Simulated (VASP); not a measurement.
# MnO2 (I4/m) in VASP: single point with r2SCAN

Aim: the single point of MnO2 with r2SCAN.

Program: VASP 6.6.1. These are calculated values, not measurements. Logs are shortened: lines on timing, memory, paths and dates and some standing lists are left out, and cuts for length are marked.

## 1. The cell of the first run

Symmetry: I4/m, No. 87, tetragonal system. Conventional cell: a = 9.815 Å, b = 9.815 Å, c = 2.847 Å, α = 90.00°, β = 90.00°, γ = 90.00°. Within 2.5 Å of Mn (site symmetry m) lie 6 O at 1.88 to 1.90 Å. O (site symmetry m) has 3 Mn at 1.88 to 1.90 Å and 3 O at 2.43 to 2.48 Å within 2.5 Å. O (site symmetry m) has 3 Mn at 1.89 to 1.90 Å and 1 O at 2.48 Å within 2.5 Å.

## 2. Single point, r2SCAN

The input, POSCAR:

```
MnO2
1.0
   -4.9075000000      4.9075000000      1.4235000000
    4.9075000000     -4.9075000000      1.4235000000
    4.9075000000      4.9075000000     -1.4235000000
Mn O
4 8
Direct
    0.6500000000      0.8300000000      0.4800000000
    0.8300000000      0.3500000000      0.1800000000
    0.3500000000      0.1700000000      0.5200000000
    0.1700000000      0.6500000000      0.8200000000
    0.1600000000      0.2050000000      0.3650000000
    0.2050000000      0.8400000000      0.0450000000
    0.8400000000      0.7950000000      0.6350000000
    0.7950000000      0.1600000000      0.9550000000
    0.1600000000      0.4580000000      0.6180000000
    0.4580000000      0.8400000000      0.2980000000
    0.8400000000      0.5420000000      0.3820000000
    0.5420000000      0.1600000000      0.7020000000
```

The input, INCAR.step1:

```
  PREC = Accurate
  ENCUT = 520
  ISMEAR = -1
  SIGMA = 0.05
  LREAL = F
  LASPH = T
  NELM = 100
  NBANDS = 62
  GGA = PE
  ALGO = Normal
  EDIFF = 1E-4
  LWAVE = T
  LCHARG = F
  KPAR = 4
```

The input, INCAR.step2:

```
  PREC = Accurate
  ENCUT = 520
  EDIFF = 1E-6
  ISMEAR = -1
  SIGMA = 0.05
  LREAL = F
  LASPH = T
  NELM = 100
  ALGO = Normal
  ISIF = 2
  LWAVE = F
  LCHARG = F
  METAGGA = R2SCAN
  LMIXTAU = T
  NBANDS = 62
  ISTART = 1
  KPAR = 4
```

The input, KPOINTS:

```
Automatic mesh
0
Gamma
  8 8 8
```

Potentials or basis: VASP PAW PBE potentials, release 64 (Mn_pv, O).

Launch:

```sh
$ cat potpaw_PBE.64/Mn_pv/POTCAR potpaw_PBE.64/O/POTCAR > POTCAR
$ cp INCAR.step1 INCAR
$ mpirun -np 4 vasp_std > vasp.out
$ cp INCAR.step2 INCAR
$ mpirun -np 4 vasp_std > vasp.out
```

OUTCAR:

```text
PREC = Accurate
   ENCUT = 520
   EDIFF = 1E-6
   ISMEAR = -1
   LREAL = F
   LASPH = T
   NELM = 100
   ISIF = 2
   METAGGA = R2SCAN
   ISTART = 1

 ion  position               nearest neighbor table
   1  0.650  0.830  0.480-   5 1.88   5 1.88  10 1.89   7 1.90   9 1.90   9 1.90   3 2.89   3 2.89

   2  0.830  0.350  0.180-   6 1.88   6 1.88  11 1.89   8 1.90  10 1.90  10 1.90   4 2.89   4 2.89

   3  0.350  0.170  0.520-   7 1.88   7 1.88  12 1.89   5 1.90  11 1.90  11 1.90   1 2.89   1 2.89

   4  0.170  0.650  0.820-   8 1.88   8 1.88   9 1.89   6 1.90  12 1.90  12 1.90   2 2.89   2 2.89

   5  0.160  0.205  0.365-   1 1.88   1 1.88   3 1.90
   6  0.205  0.840  0.045-   2 1.88   2 1.88   4 1.90
   7  0.840  0.795  0.635-   3 1.88   3 1.88   1 1.90
   8  0.795  0.160  0.955-   4 1.88   4 1.88   2 1.90
   9  0.160  0.458  0.618-   4 1.89   1 1.90   1 1.90
  10  0.458  0.840  0.298-   1 1.89   2 1.90   2 1.90
  11  0.840  0.542  0.382-   2 1.89   3 1.90   3 1.90
  12  0.542  0.160  0.702-   3 1.89   4 1.90   4 1.90

  LATTYP: Found a body centered tetragonal cell.
 ALAT       =     9.8150000000
 C/A-ratio  =     0.2900662252

  Lattice vectors:

 A1 = (  -4.9075000000,   4.9075000000,   1.4235000000)
 A2 = (   4.9075000000,  -4.9075000000,   1.4235000000)
 A3 = (   4.9075000000,   4.9075000000,  -1.4235000000)

Analysis of symmetry for initial positions (statically):
=====================================================================
 Subroutine PRICEL returns:
 Original cell was already a primitive cell.

 Routine SETGRP: Setting up the symmetry group for a
 body centered tetragonal supercell.

 Subroutine GETGRP returns: Found  8 space group operations
 (whereof  8 operations were pure point group operations)
 out of a pool of 16 trial point group operations.

The static configuration has the point symmetry C_4h.

Analysis of symmetry for dynamics (positions and initial velocities):
=====================================================================
 Subroutine PRICEL returns:
 Original cell was already a primitive cell.

 Routine SETGRP: Setting up the symmetry group for a
 body centered tetragonal supercell.

 Subroutine GETGRP returns: Found  8 space group operations
 (whereof  8 operations were pure point group operations)
 out of a pool of 16 trial point group operations.

The dynamic configuration has the point symmetry C_4h.

 Subroutine INISYM returns: Found  8 space group operations
 (whereof  8 operations are pure point group operations),
 and found     1 'primitive' translations

----------------------------------------------------------------------------------------

                                     Primitive cell

  volume of cell :     137.1318

  direct lattice vectors                    reciprocal lattice vectors
    -4.907500000  4.907500000  1.423500000     0.000000000  0.101884870  0.351246927
     4.907500000 -4.907500000  1.423500000     0.101884870  0.000000000  0.351246927
     4.907500000  4.907500000 -1.423500000     0.101884870  0.101884870  0.000000000

  length of vectors
     7.084734628  7.084734628  7.084734628     0.365725211  0.365725211  0.144086965

  position of ions in fractional coordinates (direct lattice)
     0.650000000  0.830000000  0.480000000
     0.830000000  0.350000000  0.180000000
     0.350000000  0.170000000  0.520000000
     0.170000000  0.650000000  0.820000000
     0.160000000  0.205000000  0.365000000
     0.205000000  0.840000000  0.045000000
     0.840000000  0.795000000  0.635000000
     0.795000000  0.160000000  0.955000000
     0.160000000  0.458000000  0.618000000
     0.458000000  0.840000000  0.298000000
     0.840000000  0.542000000  0.382000000
     0.542000000  0.160000000  0.702000000

  ion indices of the primitive-cell ions
   primitive index   ion index
                 1           1
                 2           2
                 3           3
                 4           4
                 5           5
                 6           6
                 7           7
                 8           8
                 9           9
                10          10
                11          11
                12          12

----------------------------------------------------------------------------------------

 KPOINTS: Automatic mesh

Automatic generation of k-mesh.
 Grid dimensions read from file:
 generate k-points for:    8    8    8

 Generating k-lattice:

  Cartesian coordinates                     Fractional coordinates (reciprocal lattice)
     0.000000000  0.012735609  0.043905866     0.125000000  0.000000000  0.000000000
     0.012735609  0.000000000  0.043905866     0.000000000  0.125000000  0.000000000
     0.012735609  0.012735609  0.000000000     0.000000000  0.000000000  0.125000000

  Length of vectors
     0.045715651  0.045715651  0.018010871

  Shift w.r.t. Gamma in fractional coordinates (k-lattice)
     0.000000000  0.000000000  0.000000000

 Subroutine IBZKPT returns following result:
 ===========================================

 Found     78 irreducible k-points:

 Following reciprocal coordinates:
            Coordinates               Weight
  0.000000  0.000000  0.000000      1.000000
  0.125000  0.000000  0.000000      8.000000
  0.250000  0.000000  0.000000      8.000000
  0.375000  0.000000  0.000000      8.000000
  0.500000  0.000000  0.000000      4.000000
  0.125000  0.125000  0.000000      8.000000
[... 16 lines left out ...]
 -0.375000  0.250000  0.000000      8.000000
 -0.250000  0.375000  0.000000      8.000000
 [... further k-points ...]
   k-points           NKPTS =     78   k-points in BZ     NKDIM =     78   number of bands    NBANDS=     62
   number of dos      NEDOS =    301   number of ions     NIONS =     12
   total plane-waves  NPLWV = 157464
   dimension x,y,z NGX =    54 NGY =   54 NGZ =   54
   dimension x,y,z NGXF=   108 NGYF=  108 NGZF=  108
   ions per type =               4   8
   NGX,Y,Z   is equivalent  to a cutoff of  12.67, 12.67, 12.67 a.u.
   NGXF,Y,Z  is equivalent  to a cutoff of  25.34, 25.34, 25.34 a.u.
 SYSTEM =  unknown system
   PREC   = accura    normal or accurate (medium, high low for compatibility)
   ISTART =      1    job   : 0-new  1-cont  2-samecut
   ICHARG =      0    charge: 1-file 2-atom 10-const
   ISPIN  =      1    spin polarized calculation?
   LNONCOLLINEAR =      F non collinear calculations
   LSORBIT =      F    spin-orbit coupling
   LASPH  =      T    aspherical Exc in radial PAW
   ENCUT  =  520.0 eV  38.22 Ry    6.18 a.u.  13.17 13.17 13.17*2*pi/ulx,y,z
   NELM   =    100;   NELMIN=  2; NELMDL=  0     # of ELM steps
   EDIFF  = 0.1E-05   stopping-criterion for ELM
   LREAL  =      F    real-space projection
   EDIFFG = 0.1E-04   stopping-criterion for IOM
   NSW    =      0    number of steps for IOM
   IBRION =     -1    ionic relax: 0-MD 1-quasi-New 2-CG
   NFREE  =      0    steps in history (QN), initial steepest desc. (CG)
   ISIF   =      2    stress and relaxation
   ISYM   =      2    0-nonsym 1-usesym 2-fastsym
   POTIM  = 0.5000    time-step for ionic-motion
   TEBEG  =    0.0;   TEEND  =   0.0 temperature during run
   PSTRESS=    0.0 pullay stress
   NELECT =     100.0000    total number of electrons
   NUPDOWN=      -1.0000    fix difference up-down
   EMIN   =  10.00;   EMAX   =-10.00  energy-range for DOS
   EFERMI =   0.00;   METHOD = LEGACY
   ISMEAR =    -1;   SIGMA  =   0.05  broadening in eV -4-tet -1-fermi 0-gaus
   EFERMI_NEDOS =   21; number of points for ismear=-14 and -15
   IALGO  =     38    algorithm
   IMIX   =      4    mixing-type and parameters
     AMIX     =   0.40;   BMIX     =  1.00
     AMIX_MAG =   1.60;   BMIX_MAG =  1.00
  volume/ion in A,a.u.               =      11.43        77.12
  Fermi-wavevector in a.u.,A,eV,Ry     =   1.473541  2.784588 29.542632  2.171322
  Thomas-Fermi vector in A             =   2.588421
   LORBIT       =      0    0 simple, 1 ext, 2 COOP (PROOUT), +10 PAW based schemes
   METAGGA = R2SCAN    functional components
   LHFCALC =     F    Hartree Fock is set to
   AEXX    =    0.0000 exact exchange contribution
   IVDW    =     0    specifies the selected vdW correction
   LEPSILON=     F    determine dielectric tensor
   LRPA    =     F    only Hartree local field effects (RPA)
 non-spin polarized calculation
  energy-cutoff  :      520.00
  volume of cell :      137.13
 maximum number of plane-waves:      3722
 NGX is ok and might be reduce to    54
   NGX = 27   NGY = 27   NGZ = 27

 number of electron     100.0000011 magnetization

 Free energy of the ion-electron system (eV)
  ---------------------------------------------------
  ext. energy  EPLUGINS =         0.00000000
  ---------------------------------------------------
  free energy    TOTEN  =      -123.41571033 eV

  energy without entropy =     -123.26126851  energy(sigma->0) =     -123.33848942

 E-fermi :   2.7539     XC(G=0): -11.0128

 val. band max:        2.7524574858   @ k =  -0.2500  -0.3750   0.2500
 cond. band min:       2.7545191695   @ k =  -0.2500   0.3750   0.0000
 fundamental gap:      0.0020616837
 Fermi energy:         2.7538709394

 k-point     1 :       0.0000    0.0000    0.0000
  band No.  band energies     occupation
      1     -47.9131      2.00000
      2     -47.9008      2.00000
      3     -47.8515      2.00000
      4     -47.8514      2.00000
      5     -47.8276      2.00000
      6     -47.8149      2.00000
[... 54 lines left out ...]
     61       6.3683      0.00000
     62       6.3708      0.00000

 k-point     2 :       0.1250    0.0000    0.0000
  band No.  band energies     occupation
      1     -47.9080      2.00000
      2     -47.8983      2.00000
      3     -47.8511      2.00000
      4     -47.8508      2.00000
      5     -47.8243      2.00000
      6     -47.8134      2.00000
[... 1429 lines left out ...]
      6     -47.8157      2.00000
[... 54 lines left out ...]
     61       6.0905      0.00000
     62       6.1351      0.00000

 [... further k-points ...]

------------------------ aborting loop because EDIFF is reached ----------------------------------------

  FORCE on cell =-STRESS in cart. coord.  units (eV):
  Direction    XX          YY          ZZ          XY          YZ          ZX
  --------------------------------------------------------------------------------------
  -------------------------------------------------------------------------------------
  Total       -7.8763616     -7.8763616    -10.3987585     -0.0000213      0.0000000      0.0000000
  in kB      -92.0233729    -92.0233729   -121.4937659     -0.0002485      0.0000000      0.0000000
  external PRESSURE =    -101.8468372 kB  Pullay stress =       0.0000000 kB

 VOLUME and BASIS-vectors are now :
 -----------------------------------------------------------------------------
  energy-cutoff  :      520.00
  volume of cell :      137.13
      direct lattice vectors                 reciprocal lattice vectors
    -4.907500000  4.907500000  1.423500000     0.000000000  0.101884870  0.351246927
     4.907500000 -4.907500000  1.423500000     0.101884870  0.000000000  0.351246927
     4.907500000  4.907500000 -1.423500000     0.101884870  0.101884870  0.000000000

 POSITION                                       TOTAL-FORCE (eV/Angst)
 -----------------------------------------------------------------------------------
      3.23895      1.47225      1.42350         0.656450     -1.298621      0.000000
     -1.47225      3.23895      1.42350         1.298621      0.656450     -0.000000
      1.66855      3.43525      0.00000        -0.656450      1.298621     -0.000000
      6.37975      1.66855      0.00000        -1.298621     -0.656450      0.000000
      2.01208      1.57040     -0.00000         0.407510      0.174802     -0.000000
      3.33710     -2.89543      1.42350        -0.174802      0.407510     -0.000000
      2.89542      3.33710      1.42350        -0.407510     -0.174802      0.000000
      1.57040      7.80293     -0.00000         0.174802     -0.407510      0.000000
      4.49527      1.57040     -0.00000         0.330131      0.382372      0.000000
      3.33710     -0.41223      1.42350        -0.382372      0.330131      0.000000
      0.41223      3.33710      1.42350        -0.330131     -0.382372     -0.000000
      1.57040      5.31973      0.00000         0.382372     -0.330131     -0.000000
 -----------------------------------------------------------------------------------
    total drift:                               -0.000000     -0.000000     -0.000000

  FREE ENERGIE OF THE ION-ELECTRON SYSTEM (eV)
  ---------------------------------------------------
  free  energy   TOTEN  =      -123.4157103317 eV

  energy  without entropy=     -123.2612685083  energy(sigma->0) =     -123.33848942
```

Run time: 40 min. Hardware: 4 MPI ranks of Intel Xeon Platinum 8259CL at 2.50GHz (Skylake/Cascade Lake), shared host; peak memory 0.74 GiB.

What came out:

- Free energy: -123.4157 eV
- Pressure: -10.2 GPa
- Largest force: 1.455 eV/Å
- Band gap on the k mesh: zero (bands 50 and 51 overlap by 0.44 eV)

Forces on the atoms (eV/Å):
```
Mn   0.656 -1.299  0.000
Mn   1.299  0.656  0.000
Mn  -0.656  1.299  0.000
Mn  -1.299 -0.656  0.000
O    0.408  0.175  0.000
O   -0.175  0.408  0.000
O   -0.408 -0.175  0.000
O    0.175 -0.408  0.000
O    0.330  0.382  0.000
O   -0.382  0.330  0.000
O   -0.330 -0.382  0.000
O    0.382 -0.330  0.000
```

Stress tensor (GPa, compression positive):
```
 -9.20   0.00   0.00
  0.00  -9.20   0.00
  0.00   0.00 -12.15
```

Levels at points of the mesh, in eV from the Fermi level:
| k point | band 47 | band 48 | band 49 | band 50 | band 51 | band 52 | band 53 | band 54 |
| --- | --- | --- | --- | --- | --- | --- | --- | --- |
| (0.00, 0.00, 0.00) | -0.40 | -0.35 | -0.35 | -0.29 | -0.29 | -0.15 | 0.40 | 0.41 |
| (0.50, 0.00, 0.00) | -0.43 | -0.31 | -0.12 | -0.11 | -0.07 | -0.04 | 0.52 | 0.57 |
| (0.50, 0.50, 0.00) | -0.59 | -0.41 | -0.30 | -0.20 | -0.13 | -0.04 | 0.04 | 0.47 |
| (0.50, 0.50, 0.50) | -0.50 | -0.37 | -0.36 | -0.26 | -0.26 | -0.12 | 0.13 | 0.79 |

Caveat: the cell stands under tension; the PAW data sets were made with another functional, which shifts forces and pressure a little; the run has no spin polarisation; semilocal functionals often make such compounds metallic where correlation or magnetic order opens a gap, which also shifts bond lengths. Spin polarisation is off, so any magnetic state and its effect on volume and gap are missing.
